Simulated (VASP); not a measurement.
# ZrH3 in VASP: notebook

The runs below take ZrH3 through single point, with PBEsol+D3(BJ).

All numbers are computed with VASP 6.6.1; they aren't measurements. Logs are shortened: lines on timing, memory, paths and dates and some standing lists are left out, and cuts for length are marked.

## 1. The cell of the first run

The structure is cubic, space group Pm-3m (No. 221). The conventional cell has a = 3.126 Å, b = 3.126 Å, c = 3.126 Å, α = 90.00°, β = 90.00°, γ = 90.00°. Within 2.9 Å of Zr (site symmetry m-3m) lie 12 H at 2.21 Å. Within 2.9 Å of H (site symmetry 4/mmm) lie 4 Zr at 2.21 Å and 8 H at 2.21 Å.

## 2. Single point, PBEsol+D3(BJ)

INCAR

```
  PREC = Accurate
  ENCUT = 520
  EDIFF = 1E-7
  ISMEAR = -1
  SIGMA = 0.15
  LREAL = False
  LASPH = True
  NELM = 100
  ALGO = Normal
  ISIF = 2
  LWAVE = False
  LCHARG = False
  GGA = PS
  IVDW = 12
  NBANDS = 16
```

KPOINTS

```
regular mesh
0
Gamma
  9 9 9
```

POSCAR

```
ZrH3
1.0
    3.1260380000      0.0000000000      0.0000000000
    0.0000000000      3.1260380000      0.0000000000
    0.0000000000      0.0000000000      3.1260380000
Zr H
1 3
Direct
    0.0000000000      0.0000000000      0.0000000000
    0.0000000000      0.5000000000      0.5000000000
    0.5000000000      0.0000000000      0.5000000000
    0.5000000000      0.5000000000      0.0000000000
```

Potentials or basis: VASP PAW PBE potentials, release 64 (Zr_sv, H).

Run with:

```console
$ cat potpaw_PBE.64/Zr_sv/POTCAR potpaw_PBE.64/H/POTCAR > POTCAR
$ mpirun -np 1 vasp_std > vasp.out
```

OUTCAR:

```text
PREC = Accurate
   ENCUT = 520
   EDIFF = 1E-7
   ISMEAR = -1
   LREAL = False
   LASPH = True
   NELM = 100
   ISIF = 2
   GGA = PS
   IVDW = 12
 IVDW          = 12

 ion  position               nearest neighbor table
   1  0.000  0.000  0.000-   2 2.21   3 2.21   4 2.21   2 2.21   3 2.21   2 2.21   4 2.21   2 2.21
                             3 2.21   4 2.21   3 2.21   4 2.21
   2  0.000  0.500  0.500-   1 2.21   1 2.21   1 2.21   1 2.21
   3  0.500  0.000  0.500-   1 2.21   1 2.21   1 2.21   1 2.21
   4  0.500  0.500  0.000-   1 2.21   1 2.21   1 2.21   1 2.21

  LATTYP: Found a simple cubic cell.
 ALAT       =     3.1260380000

  Lattice vectors:

 A1 = (   3.1260380000,   0.0000000000,   0.0000000000)
 A2 = (   0.0000000000,   3.1260380000,   0.0000000000)
 A3 = (   0.0000000000,   0.0000000000,   3.1260380000)

Analysis of symmetry for initial positions (statically):
=====================================================================
 Subroutine PRICEL returns:
 Original cell was already a primitive cell.

 Routine SETGRP: Setting up the symmetry group for a
 simple cubic supercell.

 Subroutine GETGRP returns: Found 48 space group operations
 (whereof 48 operations were pure point group operations)
 out of a pool of 48 trial point group operations.

The static configuration has the point symmetry O_h .

Analysis of symmetry for dynamics (positions and initial velocities):
=====================================================================
 Subroutine PRICEL returns:
 Original cell was already a primitive cell.

 Routine SETGRP: Setting up the symmetry group for a
 simple cubic supercell.

 Subroutine GETGRP returns: Found 48 space group operations
 (whereof 48 operations were pure point group operations)
 out of a pool of 48 trial point group operations.

The dynamic configuration has the point symmetry O_h .

 Subroutine INISYM returns: Found 48 space group operations
 (whereof 48 operations are pure point group operations),
 and found     1 'primitive' translations

----------------------------------------------------------------------------------------

                                     Primitive cell

  volume of cell :      30.5480

  direct lattice vectors                    reciprocal lattice vectors
     3.126038000  0.000000000  0.000000000     0.319893744  0.000000000  0.000000000
     0.000000000  3.126038000  0.000000000     0.000000000  0.319893744  0.000000000
     0.000000000  0.000000000  3.126038000     0.000000000  0.000000000  0.319893744

  length of vectors
     3.126038000  3.126038000  3.126038000     0.319893744  0.319893744  0.319893744

  position of ions in fractional coordinates (direct lattice)
     0.000000000  0.000000000  0.000000000
     0.000000000  0.500000000  0.500000000
     0.500000000  0.000000000  0.500000000
     0.500000000  0.500000000  0.000000000

  ion indices of the primitive-cell ions
   primitive index   ion index
                 1           1
                 2           2
                 3           3
                 4           4

----------------------------------------------------------------------------------------

 KPOINTS: regular mesh

Automatic generation of k-mesh.
 Grid dimensions read from file:
 generate k-points for:    9    9    9

 Generating k-lattice:

  Cartesian coordinates                     Fractional coordinates (reciprocal lattice)
     0.035543749  0.000000000  0.000000000     0.111111111  0.000000000  0.000000000
     0.000000000  0.035543749  0.000000000     0.000000000  0.111111111  0.000000000
     0.000000000  0.000000000  0.035543749     0.000000000  0.000000000  0.111111111

  Length of vectors
     0.035543749  0.035543749  0.035543749

  Shift w.r.t. Gamma in fractional coordinates (k-lattice)
     0.000000000  0.000000000  0.000000000

 Subroutine IBZKPT returns following result:
 ===========================================

 Found     35 irreducible k-points:

 Following reciprocal coordinates:
            Coordinates               Weight
  0.000000  0.000000  0.000000      1.000000
  0.111111  0.000000  0.000000      6.000000
  0.222222  0.000000  0.000000      6.000000
  0.333333  0.000000  0.000000      6.000000
  0.444444  0.000000  0.000000      6.000000
  0.111111  0.111111  0.000000     12.000000
[... 16 lines left out ...]
  0.333333  0.333333  0.111111     24.000000
  0.444444  0.333333  0.111111     48.000000
 [... further k-points ...]
   k-points           NKPTS =     35   k-points in BZ     NKDIM =     35   number of bands    NBANDS=     16
   number of dos      NEDOS =    301   number of ions     NIONS =      4
   total plane-waves  NPLWV =  13824
   dimension x,y,z NGX =    24 NGY =   24 NGZ =   24
   dimension x,y,z NGXF=    48 NGYF=   48 NGZF=   48
   ions per type =               1   3
   NGX,Y,Z   is equivalent  to a cutoff of  12.76, 12.76, 12.76 a.u.
   NGXF,Y,Z  is equivalent  to a cutoff of  25.53, 25.53, 25.53 a.u.
 SYSTEM =  unknown system
   PREC   = accura    normal or accurate (medium, high low for compatibility)
   ISTART =      0    job   : 0-new  1-cont  2-samecut
   ICHARG =      2    charge: 1-file 2-atom 10-const
   ISPIN  =      1    spin polarized calculation?
   LNONCOLLINEAR =      F non collinear calculations
   LSORBIT =      F    spin-orbit coupling
   LASPH  =      T    aspherical Exc in radial PAW
   ENCUT  =  520.0 eV  38.22 Ry    6.18 a.u.   5.81  5.81  5.81*2*pi/ulx,y,z
   NELM   =    100;   NELMIN=  2; NELMDL= -5     # of ELM steps
   EDIFF  = 0.1E-06   stopping-criterion for ELM
   LREAL  =      F    real-space projection
   EDIFFG = 0.1E-05   stopping-criterion for IOM
   NSW    =      0    number of steps for IOM
   IBRION =     -1    ionic relax: 0-MD 1-quasi-New 2-CG
   NFREE  =      0    steps in history (QN), initial steepest desc. (CG)
   ISIF   =      2    stress and relaxation
   ISYM   =      2    0-nonsym 1-usesym 2-fastsym
   POTIM  = 0.5000    time-step for ionic-motion
   TEBEG  =    0.0;   TEEND  =   0.0 temperature during run
   PSTRESS=    0.0 pullay stress
   NELECT =      15.0000    total number of electrons
   NUPDOWN=      -1.0000    fix difference up-down
   EMIN   =  10.00;   EMAX   =-10.00  energy-range for DOS
   EFERMI =   0.00;   METHOD = LEGACY
   ISMEAR =    -1;   SIGMA  =   0.15  broadening in eV -4-tet -1-fermi 0-gaus
   EFERMI_NEDOS =   21; number of points for ismear=-14 and -15
   IALGO  =     38    algorithm
   IMIX   =      4    mixing-type and parameters
     AMIX     =   0.40;   BMIX     =  1.00
     AMIX_MAG =   1.60;   BMIX_MAG =  1.00
  volume/ion in A,a.u.               =       7.64        51.54
  Fermi-wavevector in a.u.,A,eV,Ry     =   1.291549  2.440674 22.695874  1.668100
  Thomas-Fermi vector in A             =   2.423312
   LORBIT       =      0    0 simple, 1 ext, 2 COOP (PROOUT), +10 PAW based schemes
   GGA     = PS    functional components
   LHFCALC =     F    Hartree Fock is set to
   AEXX    =    0.0000 exact exchange contribution
   IVDW    =    12    specifies the selected vdW correction
   LEPSILON=     F    determine dielectric tensor
   LRPA    =     F    only Hartree local field effects (RPA)
 non-spin polarized calculation
  energy-cutoff  :      520.00
  volume of cell :       30.55
 maximum number of plane-waves:       843
 NGX is ok and might be reduce to    24
   NGX = 11   NGY = 11   NGZ = 11

 number of electron      15.0000002 magnetization

 Free energy of the ion-electron system (eV)
  ---------------------------------------------------
  ext. energy  EPLUGINS =         0.00000000
  ---------------------------------------------------
  free energy    TOTEN  =       -20.39865776 eV

  energy without entropy =      -20.32934355  energy(sigma->0) =      -20.36400065

 E-fermi :   7.7907     XC(G=0): -11.3114

 val. band max:        7.7825249825   @ k =   0.3333   0.1111   0.1111
 cond. band min:       7.8208679303   @ k =   0.4444   0.2222   0.2222
 fundamental gap:      0.0383429478
 Fermi energy:         7.7907205880

 k-point     1 :       0.0000    0.0000    0.0000
  band No.  band energies     occupation
      1     -41.4412      2.00000
      2     -19.1921      2.00000
      3     -19.1921      2.00000
      4     -19.1921      2.00000
      5      -2.4438      2.00000
      6       3.5772      2.00000
[... 8 lines left out ...]
     15      15.8976      0.00000
     16      20.8513      0.00000

 k-point     2 :       0.1111    0.0000    0.0000
  band No.  band energies     occupation
      1     -41.4332      2.00000
      2     -19.2856      2.00000
      3     -19.1844      2.00000
      4     -19.1844      2.00000
      5      -2.2056      2.00000
      6       3.6123      2.00000
[... 8 lines left out ...]
     15      16.5475      0.00000
     16      21.9613      0.00000

 k-point     3 :       0.2222    0.0000    0.0000
  band No.  band energies     occupation
      1     -41.4126      2.00000
      2     -19.5155      2.00000
      3     -19.1649      2.00000
      4     -19.1649      2.00000
      5      -1.5401      2.00000
      6       3.5199      2.00000
[... 8 lines left out ...]
     15      17.8575      0.00000
     16      24.4335      0.00000

 k-point     4 :       0.3333    0.0000    0.0000
  band No.  band energies     occupation
      1     -41.3892      2.00000
      2     -19.7665      2.00000
      3     -19.1426      2.00000
      4     -19.1426      2.00000
      5      -0.5581      2.00000
      6       2.9387      2.00000
[... 8 lines left out ...]
     15      19.1822      0.00000
     16      23.0730      0.00000
[... 324 lines left out ...]
 k-point    22 :       0.4444    0.2222    0.1111
  band No.  band energies     occupation
      1     -41.3389      2.00000
      2     -19.8581      2.00000
      3     -19.4135      2.00000
      4     -19.1837      2.00000
      5       1.0686      2.00000
      6       2.4856      2.00000
[... 8 lines left out ...]
     15      21.1523      0.00000
     16      22.0935      0.00000

 k-point    23 :       0.3333    0.3333    0.1111
  band No.  band energies     occupation
      1     -41.3314      2.00000
      2     -19.6810      2.00000
      3     -19.6537      2.00000
      4     -19.1760      2.00000
      5       0.7177      2.00000
      6       3.4703      2.00000
[... 8 lines left out ...]
     15      20.3753      0.00000
     16      22.2931      0.00000

 k-point    24 :       0.4444    0.3333    0.1111
  band No.  band energies     occupation
      1     -41.3166      2.00000
      2     -19.8151      2.00000
      3     -19.6417      2.00000
      4     -19.1604      2.00000
      5       1.0913      2.00000
      6       3.1377      2.00000
[... 8 lines left out ...]
     15      20.3207      0.00000
     16      21.4583      0.00000

 [... further k-points ...]

------------------------ aborting loop because EDIFF is reached ----------------------------------------

 Edisp (eV)   -0.75080

 E8    (eV) :    -0.4873

  FORCE on cell =-STRESS in cart. coord.  units (eV):
  Direction    XX          YY          ZZ          XY          YZ          ZX
  --------------------------------------------------------------------------------------
  -------------------------------------------------------------------------------------
  Total      -1.62621    -1.62621    -1.62621     0.00000     0.00000     0.00000
  in kB     -85.29108   -85.29108   -85.29108     0.00000     0.00000     0.00000
  external pressure =      -85.29 kB  Pullay stress =        0.00 kB

 VOLUME and BASIS-vectors are now :
 -----------------------------------------------------------------------------
  energy-cutoff  :      520.00
  volume of cell :       30.55
      direct lattice vectors                 reciprocal lattice vectors
     3.126038000  0.000000000  0.000000000     0.319893744  0.000000000  0.000000000
     0.000000000  3.126038000  0.000000000     0.000000000  0.319893744  0.000000000
     0.000000000  0.000000000  3.126038000     0.000000000  0.000000000  0.319893744

 POSITION                                       TOTAL-FORCE (eV/Angst)
 -----------------------------------------------------------------------------------
      0.00000      0.00000      0.00000         0.000000      0.000000      0.000000
      0.00000      1.56302      1.56302         0.000000      0.000000      0.000000
      1.56302      0.00000      1.56302         0.000000      0.000000      0.000000
      1.56302      1.56302      0.00000         0.000000      0.000000      0.000000
 -----------------------------------------------------------------------------------
    total drift:                                0.000000      0.000000      0.000000

  FREE ENERGIE OF THE ION-ELECTRON SYSTEM (eV)
  ---------------------------------------------------
  free  energy   TOTEN  =       -21.1494591146 eV

  energy  without entropy=      -21.0801448987  energy(sigma->0) =      -21.11480201
```

It took 7.1 s on 1 thread of Intel Xeon Platinum 8488C (Sapphire Rapids), shared host; peak memory 0.16 GiB.

Results:

| Property | Result |
| --- | --- |
| Free energy | -21.1495 eV |
| Pressure | -8.5 GPa |
| Dispersion energy per atom | -0.188 eV |

Levels at points of the mesh, in eV from the Fermi level:
| k point | band 5 | band 6 | band 7 | band 8 | band 9 | band 10 |
| --- | --- | --- | --- | --- | --- | --- |
| (0.00, 0.00, 0.00) | -10.23 | -4.21 | -4.21 | 3.65 | 3.65 | 3.65 |

Caveat: the PAW data sets were made with another functional, which shifts forces and pressure a little; pairwise dispersion overbinds metals, which lowers pressure and volume.

## 3. Single point, PBEsol+D3(BJ)

INCAR

```
SYSTEM = ZrH3
PREC = Accurate
ENCUT = 520
EDIFF = 1E-6
ISMEAR = -1
SIGMA = 0.15
LREAL = .False.
LASPH = .True.
NELM = 60
ALGO = Normal
ISIF = 2
LWAVE = .False.
LCHARG = .False.
GGA = PS
IVDW = 12
NBANDS = 16
```

KPOINTS

```
regular mesh
0
Gamma
  9 9 9
  0 0 0
```

Edit POSCAR of step 2 so:

```diff
@@ -9,3 +9,3 @@
     0.0000000000      0.0000000000      0.0000000000
-    0.0000000000      0.5000000000      0.5000000000
+    0.0000000000      0.4840053128      0.5000000000
     0.5000000000      0.0000000000      0.5000000000
```

Potentials or basis: VASP PAW PBE potentials, release 64 (Zr_sv, H).

Run with:

```console
$ cat potpaw_PBE.64/Zr_sv/POTCAR potpaw_PBE.64/H/POTCAR > POTCAR
$ mpirun -np 1 vasp_std > vasp.out
```

Run time: 19 s. Hardware: 1 thread of Intel Xeon Platinum 8488C (Sapphire Rapids), shared host; peak memory 0.19 GiB.

Results (log left out):

```
Free energy                : -21.1462 eV
Pressure                   : -8.5 GPa
Largest force              : 0.131 eV/Å
Dispersion energy per atom : -0.188 eV
```

Forces on the atoms (eV/Å):
```
Zr   0.000 -0.091  0.000
H    0.000  0.131  0.000
H    0.000 -0.029  0.000
H    0.000 -0.011  0.000
```

Stress tensor (GPa, compression positive):
```
-8.54  0.00  0.00
 0.00 -8.41  0.00
 0.00  0.00 -8.44
```

Levels at points of the mesh, in eV from the Fermi level:
```tsv
k point	band 5	band 6	band 7	band 8	band 9	band 10
(0.00, 0.00, 0.00)	-10.23	-4.22	-4.21	3.65	3.65	3.65
```

Caveat: the PAW data sets were made with another functional, which shifts forces and pressure a little; pairwise dispersion overbinds metals, which lowers pressure and volume.

## 4. Single point, PBEsol+D3(BJ)

INCAR

```
SYSTEM = ZrH3
PREC = Accurate
ENCUT = 520
EDIFF = 1E-7
ISMEAR = -1
SIGMA = 0.15
LREAL = .FALSE.
LASPH = .TRUE.
NELM = 80
ALGO = Normal
ISIF = 2
LWAVE = .FALSE.
LCHARG = .FALSE.
GGA = PS
IVDW = 12
NBANDS = 16
```

KPOINTS

```
regular mesh
0
G
  9 9 9
  0 0 0
```

Edit POSCAR of step 3 so:

```diff
@@ -9,3 +9,3 @@
     0.0000000000      0.0000000000      0.0000000000
-    0.0000000000      0.4840053128      0.5000000000
+    0.0000000000      0.4920026564      0.5000000000
     0.5000000000      0.0000000000      0.5000000000
```

Run with:

```console
$ cat potpaw_PBE.64/Zr_sv/POTCAR potpaw_PBE.64/H/POTCAR > POTCAR
$ mpirun -np 1 vasp_std > vasp.out
```

Run time: 20 s. Hardware: 1 thread of Intel Xeon Platinum 8488C (Sapphire Rapids), shared host; peak memory 0.19 GiB.

The run converged. Its results:

- Free energy: -21.1486 eV
- Pressure: -8.5 GPa
- Largest force: 0.066 eV/Å
- Dispersion energy per atom: -0.188 eV

Forces in eV/Å, atoms in the order of the input:
```
Zr   0.000 -0.045  0.000
H    0.000  0.066  0.000
H    0.000 -0.014  0.000
H    0.000 -0.006  0.000
```

Levels at points of the mesh, in eV from the Fermi level:
| k point | band 5 | band 6 | band 7 | band 8 | band 9 | band 10 |
| --- | --- | --- | --- | --- | --- | --- |
| (0.00, 0.00, 0.00) | -10.23 | -4.21 | -4.21 | 3.65 | 3.65 | 3.65 |

Caveat: the PAW data sets were made with another functional, which shifts forces and pressure a little; pairwise dispersion overbinds metals, which lowers pressure and volume.

## 5. Single point, PBEsol+D3(BJ)

INCAR

```
SYSTEM = ZrH3
ALGO = Normal
EDIFF = 1E-6
ENCUT = 520
GGA = PS
ISIF = 2
ISMEAR = -1
IVDW = 12
LASPH = .TRUE.
LCHARG = .FALSE.
LREAL = .FALSE.
LWAVE = .FALSE.
NBANDS = 16
NELM = 80
PREC = Accurate
SIGMA = 0.15
```

KPOINTS

```
k-points
0
G
  9 9 9
  0 0 0
```

Edit POSCAR of step 4 so:

```diff
@@ -9,3 +9,3 @@
     0.0000000000      0.0000000000      0.0000000000
-    0.0000000000      0.4920026564      0.5000000000
+    0.0000000000      0.5079973436      0.5000000000
     0.5000000000      0.0000000000      0.5000000000
```

Run with:

```console
$ cat potpaw_PBE.64/Zr_sv/POTCAR potpaw_PBE.64/H/POTCAR > POTCAR
$ mpirun -np 1 vasp_std > vasp.out
```

It took 20 s on 1 thread of Intel Xeon Platinum 8488C (Sapphire Rapids), shared host; peak memory 0.19 GiB.

Results (log left out):

```
Free energy                : -21.1486 eV
Pressure                   : -8.5 GPa
Largest force              : 0.066 eV/Å
Dispersion energy per atom : -0.188 eV
```

Forces in eV/Å, atoms in the order of the input:
```
Zr   0.000  0.045  0.000
H    0.000 -0.066  0.000
H    0.000  0.014  0.000
H    0.000  0.006  0.000
```

Levels at points of the mesh, in eV from the Fermi level:
| k point | band 3 | band 4 | band 5 | band 6 | band 7 | band 8 | band 9 | band 10 | band 11 | band 12 |
| --- | --- | --- | --- | --- | --- | --- | --- | --- | --- | --- |
| (0.00, 0.00, 0.00) | -26.98 | -26.98 | -10.23 | -4.21 | -4.21 | 3.65 | 3.65 | 3.65 | 5.86 | 5.86 |

Caveat: the PAW data sets were made with another functional, which shifts forces and pressure a little; pairwise dispersion overbinds metals, which lowers pressure and volume.

## 6. Single point, PBEsol+D3(BJ)

INCAR

```
PREC = Accurate
ENCUT = 520
EDIFF = 1E-7
ISMEAR = -1
SIGMA = 0.15
LREAL = F
LASPH = T
NELM = 100
ALGO = Normal
ISIF = 2
LWAVE = F
LCHARG = F
GGA = PS
IVDW = 12
NBANDS = 16
```

KPOINTS

```
Automatic mesh
0
Gamma
  9 9 9
```

Edit POSCAR of step 5 so:

```diff
@@ -9,3 +9,3 @@
     0.0000000000      0.0000000000      0.0000000000
-    0.0000000000      0.5079973436      0.5000000000
+    0.0000000000      0.5159946872      0.5000000000
     0.5000000000      0.0000000000      0.5000000000
```

Potentials or basis: VASP PAW PBE potentials, release 64 (Zr_sv, H).

Run with:

```console
$ cat potpaw_PBE.64/Zr_sv/POTCAR potpaw_PBE.64/H/POTCAR > POTCAR
$ mpirun -np 1 vasp_std > vasp.out
```

It took 20 s on 1 thread of Intel Xeon Platinum 8488C (Sapphire Rapids), shared host; peak memory 0.19 GiB.

The run converged. Its results:

```yaml
Free_energy: -21.1462 eV
Pressure: -8.5 GPa
Largest_force: 0.131 eV/Å
Dispersion_energy_per_atom: -0.188 eV
```

Forces in eV/Å, atoms in the order of the input:
```
Zr   0.000  0.091  0.000
H    0.000 -0.131  0.000
H    0.000  0.029  0.000
H    0.000  0.011  0.000
```

Stress tensor (GPa, compression positive):
```
-8.54  0.00  0.00
 0.00 -8.41  0.00
 0.00  0.00 -8.44
```

Levels at points of the mesh, in eV from the Fermi level:
```
           k point  band 3  band 4  band 5  band 6  band 7  band 8  band 9  band 10  band 11  band 12
(0.00, 0.00, 0.00)  -26.98  -26.98  -10.23   -4.22   -4.21    3.65    3.65     3.65     5.85     5.86
```

Caveat: the PAW data sets were made with another functional, which shifts forces and pressure a little; pairwise dispersion overbinds metals, which lowers pressure and volume.
